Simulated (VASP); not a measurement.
# GaAs (R3m) in VASP: settings compared, part 2 of 2

VASP 6.6.1.

### 4 Single point, HSE06 (epitaxial 111 strain -3.0%)

POSCAR

```
GaAs
1.0
    0.0825090147      2.8306015573      2.8306015573
    2.8306015573      0.0825090147      2.8306015573
    2.8306015573      2.8306015573      0.0825090147
Ga As
1 1
Direct
    0.0020580243      0.0020580243      0.0020580243
    0.2479419757      0.2479419757      0.2479419757
```

INCAR.step1

```
SYSTEM = GaAs
ALGO = Normal
EDIFF = 1E-5
ENCUT = 520
GGA = PE
ISIF = 2
ISMEAR = 0
KPAR = 4
LASPH = .True.
LCHARG = .False.
LREAL = .False.
LWAVE = .True.
NBANDS = 16
NELM = 80
PREC = Accurate
SIGMA = 0.01
```

INCAR.step2

```
SYSTEM = GaAs
ALGO = Normal
EDIFF = 1E-7
ENCUT = 520
GGA = PE
HFSCREEN = 0.2079
ISIF = 2
ISMEAR = 0
ISTART = 1
KPAR = 4
LASPH = .True.
LCHARG = .False.
LHFCALC = .True.
LREAL = .False.
LWAVE = .False.
NBANDS = 16
NELM = 80
PREC = Accurate
PRECFOCK = Normal
SIGMA = 0.01
```

KPOINTS

```
k-points
0
Gamma
  6 6 6
  0 0 0
```

Potentials or basis: VASP PAW PBE potentials, release 64 (Ga_d, As).

Command:

```
cat potpaw_PBE.64/Ga_d/POTCAR potpaw_PBE.64/As/POTCAR > POTCAR
cp INCAR.step1 INCAR
mpirun -np 4 vasp_std > vasp.out
cp INCAR.step2 INCAR
mpirun -np 4 vasp_std > vasp.out
```

OUTCAR:

```text
SYSTEM = GaAs
   EDIFF = 1E-7
   ENCUT = 520
   GGA = PE
   HFSCREEN = 0.2079
   ISIF = 2
   ISMEAR = 0
   ISTART = 1
   LASPH = .True.
   LHFCALC = .True.
   LREAL = .False.
   NELM = 80
   PREC = Accurate
   PRECFOCK = Normal

 ion  position               nearest neighbor table
   1  0.002  0.002  0.002-   2 2.41   2 2.41   2 2.41   2 2.45
   2  0.248  0.248  0.248-   1 2.41   1 2.41   1 2.41   1 2.45

  LATTYP: Found a trigonal (rhomboedric) cell.
 ALAT       =     4.0039253352
 COS(alpha) =     0.5289242299

  Lattice vectors:

 A1 = (   0.0825090147,   2.8306015573,   2.8306015573)
 A2 = (   2.8306015573,   0.0825090147,   2.8306015573)
 A3 = (   2.8306015573,   2.8306015573,   0.0825090147)

Analysis of symmetry for initial positions (statically):
=====================================================================
 Subroutine PRICEL returns:
 Original cell was already a primitive cell.

 Routine SETGRP: Setting up the symmetry group for a
 trigonal (rhombohedral) supercell.

 Subroutine GETGRP returns: Found  6 space group operations
 (whereof  6 operations were pure point group operations)
 out of a pool of 12 trial point group operations.

The static configuration has the point symmetry C_3v.

Analysis of symmetry for dynamics (positions and initial velocities):
=====================================================================
 Subroutine PRICEL returns:
 Original cell was already a primitive cell.

 Routine SETGRP: Setting up the symmetry group for a
 trigonal (rhombohedral) supercell.

 Subroutine GETGRP returns: Found  6 space group operations
 (whereof  6 operations were pure point group operations)
 out of a pool of 12 trial point group operations.

The dynamic configuration has the point symmetry C_3v.

 Subroutine INISYM returns: Found  6 space group operations
 (whereof  6 operations are pure point group operations),
 and found     1 'primitive' translations

----------------------------------------------------------------------------------------

                                     Primitive cell

  volume of cell :      43.3766

  direct lattice vectors                    reciprocal lattice vectors
     0.082509015  2.830601557  2.830601557    -0.184558032  0.179330733  0.179330733
     2.830601557  0.082509015  2.830601557     0.179330733 -0.184558032  0.179330733
     2.830601557  2.830601557  0.082509015     0.179330733  0.179330733 -0.184558032

  length of vectors
     4.003925335  4.003925335  4.003925335     0.313656963  0.313656963  0.313656963

  position of ions in fractional coordinates (direct lattice)
     0.002058024  0.002058024  0.002058024
     0.247941976  0.247941976  0.247941976

  ion indices of the primitive-cell ions
   primitive index   ion index
                 1           1
                 2           2

----------------------------------------------------------------------------------------

 KPOINTS: k-points

Automatic generation of k-mesh.
 Grid dimensions read from file:
 generate k-points for:    6    6    6

[... 24 lines left out ...]
  0.166667  0.166667  0.000000      6.000000
  0.333333  0.166667 -0.000000     12.000000
[... 16 lines left out ...]
  0.500000  0.500000  0.166667      6.000000
 -0.333333  0.500000  0.166667     12.000000
 [... further k-points ...]
   k-points           NKPTS =     32   k-points in BZ     NKDIM =    216   number of bands    NBANDS=     16
   number of dos      NEDOS =    301   number of ions     NIONS =      2
   total plane-waves  NPLWV =  27000
   dimension x,y,z NGX =    30 NGY =   30 NGZ =   30
   dimension x,y,z NGXF=    60 NGYF=   60 NGZF=   60
   ions per type =               1   1
   NGX,Y,Z   is equivalent  to a cutoff of  12.46, 12.46, 12.46 a.u.
   NGXF,Y,Z  is equivalent  to a cutoff of  24.91, 24.91, 24.91 a.u.
 SYSTEM =  GaAs
   PREC   = accura    normal or accurate (medium, high low for compatibility)
   ISTART =      1    job   : 0-new  1-cont  2-samecut
   ICHARG =      0    charge: 1-file 2-atom 10-const
   ISPIN  =      1    spin polarized calculation?
   LNONCOLLINEAR =      F non collinear calculations
   LSORBIT =      F    spin-orbit coupling
   LASPH  =      T    aspherical Exc in radial PAW
   ENCUT  =  520.0 eV  38.22 Ry    6.18 a.u.   7.44  7.44  7.44*2*pi/ulx,y,z
   NELM   =     80;   NELMIN=  2; NELMDL=  0     # of ELM steps
   EDIFF  = 0.1E-06   stopping-criterion for ELM
   LREAL  =      F    real-space projection
   EDIFFG = 0.1E-05   stopping-criterion for IOM
   NSW    =      0    number of steps for IOM
   IBRION =     -1    ionic relax: 0-MD 1-quasi-New 2-CG
   NFREE  =      0    steps in history (QN), initial steepest desc. (CG)
   ISIF   =      2    stress and relaxation
   ISYM   =      3    0-nonsym 1-usesym 2-fastsym
   POTIM  = 0.5000    time-step for ionic-motion
   TEBEG  =    0.0;   TEEND  =   0.0 temperature during run
   PSTRESS=    0.0 pullay stress
   NELECT =      18.0000    total number of electrons
   NUPDOWN=      -1.0000    fix difference up-down
   EMIN   =  10.00;   EMAX   =-10.00  energy-range for DOS
   EFERMI =   0.00;   METHOD = LEGACY
   ISMEAR =     0;   SIGMA  =   0.01  broadening in eV -4-tet -1-fermi 0-gaus
   EFERMI_NEDOS =   21; number of points for ismear=-14 and -15
   IALGO  =     38    algorithm
   IMIX   =      1    mixing-type and parameters
     AMIX     =   0.40;   BMIX     =  1.00
     AMIX_MAG =   1.60;   BMIX_MAG =  1.00
  volume/ion in A,a.u.               =      21.69       146.36
  Fermi-wavevector in a.u.,A,eV,Ry     =   1.221089  2.307523 20.287070  1.491058
  Thomas-Fermi vector in A             =   2.356283
   LORBIT       =      0    0 simple, 1 ext, 2 COOP (PROOUT), +10 PAW based schemes
   GGA     = PE    functional components
   LHFCALC =     T    Hartree Fock is set to
   PRECFOCK=normal    Normal, Fast or Accurate (Low or Medium for compatibility)
   ENCUT4O =  -1.0   cutoff for four orbital integrals eV
   NKREDX  =     1    reduce k-point grid by
   NKREDY  =     1    reduce k-point grid by
   NKREDZ  =     1    reduce k-point grid by
   AEXX    =    0.2500 exact exchange contribution
   HFSCREEN=    0.2079 screening length (either q_TF or 0.3 A-1)
   HFSCREENC=   0.2079 screening length for correlation (either q_TF or 0.3 A-1)
   ENCUTFOCK=  -1.0 apply spherical cutoff to Coloumb kernel
   IVDW    =     0    specifies the selected vdW correction
   LEPSILON=     F    determine dielectric tensor
   LRPA    =     F    only Hartree local field effects (RPA)
 non-spin polarized calculation
 Gauss-broadening in eV      SIGMA  =   0.01
  energy-cutoff  :      520.00
  volume of cell :       43.38
 maximum number of plane-waves:      1184
 NGX is ok and might be reduce to    30
  NGX = 24; NGY = 24; NGZ = 24

 number of electron      18.0000005 magnetization

 Free energy of the ion-electron system (eV)
  ---------------------------------------------------
  ext. energy  EPLUGINS =         0.00000000
  ---------------------------------------------------
  free energy    TOTEN  =        -9.79382639 eV

  energy without entropy =       -9.79382639  energy(sigma->0) =       -9.79382639

 E-fermi :   4.0874     XC(G=0):  -8.1119

 val. band max:        4.0353306755   @ k =   0.0000   0.0000   0.0000
 cond. band min:       5.5627767396   @ k =   0.0000   0.0000   0.0000
 fundamental gap:      1.5274460641
 Fermi energy:         4.0874290947

 k-point     1 :       0.0000    0.0000    0.0000
  band No.  band energies     occupation
      1     -13.5361      2.00000
      2     -13.5361      2.00000
      3     -13.5341      2.00000
      4     -13.4450      2.00000
      5     -13.4450      2.00000
      6     -10.3848      2.00000
[... 433 lines left out ...]
      3     -13.4867      2.00000
      4     -13.4614      2.00000
      5     -13.4378      2.00000
      6      -7.3978      2.00000
[... 8 lines left out ...]
     15      17.4736      0.00000
     16      18.7628      0.00000

 [... further k-points ...]

------------------------ aborting loop because EDIFF is reached ----------------------------------------

  FORCE on cell =-STRESS in cart. coord.  units (eV):
  Direction    XX          YY          ZZ          XY          YZ          ZX
  --------------------------------------------------------------------------------------
  -------------------------------------------------------------------------------------
  Total        1.1991584      1.1991584      1.1991584     -0.5281662     -0.5281662     -0.5281662
  in kB       44.2926611     44.2926611     44.2926611    -19.5085857    -19.5085857    -19.5085857
  external PRESSURE =      44.2926611 kB  Pullay stress =       0.0000000 kB

 VOLUME and BASIS-vectors are now :
 -----------------------------------------------------------------------------
  energy-cutoff  :      520.00
  volume of cell :       43.38
      direct lattice vectors                 reciprocal lattice vectors
     0.082509015  2.830601557  2.830601557    -0.184558032  0.179330733  0.179330733
     2.830601557  0.082509015  2.830601557     0.179330733 -0.184558032  0.179330733
     2.830601557  2.830601557  0.082509015     0.179330733  0.179330733 -0.184558032

 POSITION                                       TOTAL-FORCE (eV/Angst)
 -----------------------------------------------------------------------------------
      0.01182      0.01182      0.01182         0.001778      0.001778      0.001778
      1.42411      1.42411      1.42411        -0.001778     -0.001778     -0.001778
 -----------------------------------------------------------------------------------
    total drift:                               -0.000056     -0.000057     -0.000041

  FREE ENERGIE OF THE ION-ELECTRON SYSTEM (eV)
  ---------------------------------------------------
  free  energy   TOTEN  =        -9.7938263892 eV

  energy  without entropy=       -9.7938263892  energy(sigma->0) =       -9.79382639
```

It took 45 min on 4 MPI ranks of Oxide Virtual Turin-like, shared host; peak memory 0.27 GiB.

Results:

```yaml
Free_energy: -9.7938 eV
Pressure: 4.4 GPa
Largest_force: 0.003 eV/Å
Band_gap_on_the_k_mesh: 1.53 eV
```

Forces in eV/Å, atoms in the order of the input:
```
Ga   0.002  0.002  0.002
As  -0.002 -0.002 -0.002
```

Levels at points of the mesh, in eV from the valence-band top:
| k point | band 5 | band 6 | band 7 | band 8 | band 9 | band 10 | band 11 | band 12 | band 13 | band 14 |
| --- | --- | --- | --- | --- | --- | --- | --- | --- | --- | --- |
| (0.00, 0.00, 0.00) | -17.48 | -14.42 | -0.42 | 0.00 | 0.00 | 1.53 | 4.19 | 4.60 | 4.60 | 8.62 |
| (0.50, 0.00, 0.00) | -17.47 | -12.30 | -7.56 | -1.61 | -1.40 | 1.59 | 5.18 | 5.36 | 8.46 | 11.65 |
| (0.50, 0.50, 0.00) | -17.47 | -11.49 | -7.72 | -3.37 | -3.00 | 1.71 | 2.31 | 11.52 | 11.59 | 12.72 |
| (0.50, 0.50, 0.50) | -17.48 | -12.56 | -7.68 | -1.19 | -1.19 | 2.24 | 5.57 | 5.57 | 8.81 | 11.51 |

Caveat: the cell differs from its parent crystal (epitaxial 111 strain -3.0%); the cell stands under pressure; the PAW data sets were made with another functional, which shifts forces and pressure a little. A k mesh can miss the band edges.

### 5 Overview

| level | potentials or basis | cell | k mesh | cutoff (eV) | smearing | grid for exact exchange (PRECFOCK) | share of exact exchange | screening parameter | gap on the mesh (eV) | pressure (GPa) | largest force (eV/Å) |
| --- | --- | --- | --- | --- | --- | --- | --- | --- | --- | --- | --- |
| PBE | VASP PAW PBE potentials, release 64 (Ga_d, As_d) | a = 4.004 Å, angles 58.7°, 2 atoms, epitaxial 111 strain -2.0% | 8 × 8 × 8 | 510 | fermi-dirac 0.02 eV | - | - | - | 0.59 | 5.2 | 0.03 |
| PBE | VASP PAW PBE potentials, release 64 (Ga_d, As_d) | a = 4.015 Å, angles 61.8°, 2 atoms, epitaxial 111 strain +3.0% | 8 × 8 × 8 | 510 | fermi-dirac 0.02 eV | - | - | - | 0.23 | -0.3 | 0.04 |
| HSE06 | VASP PAW PBE potentials, release 64 (Ga_d, As) | a = 4.004 Å, angles 58.1°, 2 atoms, epitaxial 111 strain -3.0% | 6 × 6 × 6 | 520 | gaussian 0.01 eV | Normal | 0.25 | 0.2079 1/Å | 1.53 | 4.4 | - |

Alike in all rows: task single point; no spin polarisation.

Caveats: the cell stands under pressure (at least some runs); semilocal functionals underestimate gaps, and a narrow one can read as zero (at least some runs); the PAW data sets were made with another functional, which shifts forces and pressure a little (at least some runs).

Absolute energies hang on the potentials; compare differences alone.
